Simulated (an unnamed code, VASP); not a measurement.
# One calculation of SiNi3, two programs

Contents of INCAR:

```
PREC = Accurate
ENCUT = 520
EDIFF = 1E-6
ISMEAR = 0
SIGMA = 0.15
LREAL = False
LASPH = True
NELM = 80
ALGO = Fast
ISIF = 2
LWAVE = False
LCHARG = True
GGA = PE
LELF = True
LVHAR = True
NBANDS = 44
```

The input KPOINTS:

```
regular mesh
0
Gamma
  14 14 8
```

Contents of POSCAR:

```
SiNi3
1.0
    3.5062596409      0.0000000000      0.0000000000
    0.0000000000      3.5062596409      0.0000000000
    0.0000000000      0.0000000000      7.0125192817
Si Ni
2 6
Direct
    0.0000000000      0.0000000000      0.0000000000
    0.0000000000      0.0000000000      0.5000000000
    0.0000000000      0.5000000000      0.2500000000
    0.0000000000      0.5000000000      0.7500000000
    0.5000000000      0.0000000000      0.2500000000
    0.5000000000      0.0000000000      0.7500000000
    0.5000000000      0.5000000000      0.0000000000
    0.5000000000      0.5000000000      0.5000000000
```

Input for the unnamed code:

```yaml
crystal:
  lattice:
    - [3.5062596409, 0.0, 0.0]
    - [0.0, 3.5062596409, 0.0]
    - [0.0, 0.0, 7.0125192817]
  atoms:
    - { symbol: Si, position: [0.0, 0.0, 0.0] }
    - { symbol: Si, position: [0.0, 0.0, 0.5] }
    - { symbol: Ni, position: [0.0, 0.5, 0.25] }
    - { symbol: Ni, position: [0.0, 0.5, 0.75] }
    - { symbol: Ni, position: [0.5, 0.0, 0.25] }
    - { symbol: Ni, position: [0.5, 0.0, 0.75] }
    - { symbol: Ni, position: [0.5, 0.5, 0.0] }
    - { symbol: Ni, position: [0.5, 0.5, 0.5] }
basis:
  ecutwfc: 420
kpoints:
  mp_grid: { grid: [14, 14, 8] }
hamiltonian:
  xc: pbe
scf:
  occupations: { method: gaussian, width: 0.15 }
output:
  forces: true
  stress: true
  eigenvalues: true
```

Alike in both runs: task single point; functional PBE; k mesh 14 × 14 × 8; occupations gaussian, width 0.15 eV; no spin polarisation.

```csv
,VASP,unnamed code
version,VASP 6.6.1,unnamed code
potentials or method,"VASP PAW PBE potentials, release 64 (Si, Ni)","scalar-relativistic, plane waves, PAW"
plane-wave cutoff (eV),520,420
valence electrons in the cell,68,116
```

|  | VASP | unnamed code | unnamed code less VASP |
| --- | --- | --- | --- |
| gap on the k mesh at the Fermi level (eV) | none | none | - |
| pressure (GPa) | 0.0 | 0.0 | 0.00 |

A gap of «none» marks a metal or a gap that the smearing closes. VASP's potentials hold 68 valence electrons a cell and the unnamed code's 116, so a difference there can come from the potentials and not from the codes.

Cost of the runs:

|  | unnamed code | VASP |
| --- | --- | --- |
| wall time | 32 s | not given |
| run on | 2 threads | 1 core |
| processor | Intel Xeon Platinum 8375C (Ice Lake) | Intel Xeon Platinum 8259CL (Skylake/Cascade Lake) |
| launch command | `dft run input.yaml --threads 2 --pin off --max-ram 5120MiB --backend cpu --events-out ev --progress --plain --runs-dir out` | `mpirun -np 1 vasp_std > vasp.out` |

Each time is that of a single run on a host shared with other jobs, which can slow it. A time includes anything else that the run computed. The unnamed code was a development build. These times show the scale of the cost.
